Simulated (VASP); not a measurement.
## Sc3Al: single point with PBEsol

The system is Sc3Al.

```
Sc Al
1.0
     4.37479    0.00000    0.00000
     0.00000    4.37479    0.00000
     0.00000    0.00000    4.37479
Sc Al
3 1
Direct
  0.50000 0.00000 0.50000
  0.00000 0.50000 0.50000
  0.50000 0.50000 0.00000
  0.00000 0.00000 0.95428
```

This cell differs from its parent crystal: atom 4 (Al) moved -0.200 Å along Cartesian [0 0 1].

```json
{"Program": "VASP 6.6.1", "Task": "single point", "Functional": "PBEsol", "Potentials or basis": "VASP PAW PBE potentials, release 64 (Sc_sv, Al)", "Cutoff": "520 eV", "k mesh": "12 × 12 × 12", "Occupations": "gaussian, width 0.15 eV", "Spin": "no spin polarisation", "Dipole correction": "no", "Further INCAR settings": "ALGO = Fast; EDIFF = 1e-07; NBANDS = 26"}
```

```yaml
Pressure: 0.6 GPa
Largest_force: 0.916 eV/Å
Band_gap_on_the_k_mesh: zero (bands 18 and 19 overlap by 1.23 eV)
```

Forces in eV/Å, atoms in the order of the input:
```
Sc   0.000  0.000 -0.302
Sc   0.000  0.000 -0.302
Sc   0.000  0.000 -0.312
Al   0.000  0.000  0.916
```

Stress tensor (GPa, compression positive):
```
0.58 0.00 0.00
0.00 0.58 0.00
0.00 0.00 0.67
```

Levels at points of the mesh, in eV from the Fermi level:
| k point | band 16 | band 17 | band 18 | band 19 | band 20 | band 21 |
| --- | --- | --- | --- | --- | --- | --- |
| (0.00, 0.00, 0.00) | -1.05 | -0.48 | -0.48 | -0.44 | 0.75 | 0.75 |
| (0.50, 0.00, 0.00) | -0.81 | -0.79 | 0.08 | 0.18 | 0.91 | 0.92 |
| (0.00, 0.00, 0.50) | -0.81 | -0.81 | 0.09 | 0.19 | 0.92 | 0.92 |
| (0.50, 0.50, 0.00) | -1.47 | -0.92 | 0.23 | 0.49 | 0.49 | 1.15 |
| (0.00, 0.50, 0.50) | -1.46 | -0.96 | 0.23 | 0.47 | 0.49 | 1.15 |
| (0.50, 0.50, 0.50) | -1.50 | -1.09 | -0.99 | -0.99 | 0.54 | 1.46 |

Run time: 11 min on 1 thread of Intel(R) Xeon(R) Platinum 8259CL CPU @ 2.50GHz (Skylake/Cascade Lake) (shared host), peak memory 0.47 GiB.

Caveat: the cell differs from its parent crystal (atom 4 (Al) moved -0.200 Å along Cartesian [0 0 1]); the PAW data sets were made with another functional, which shifts forces and pressure a little.
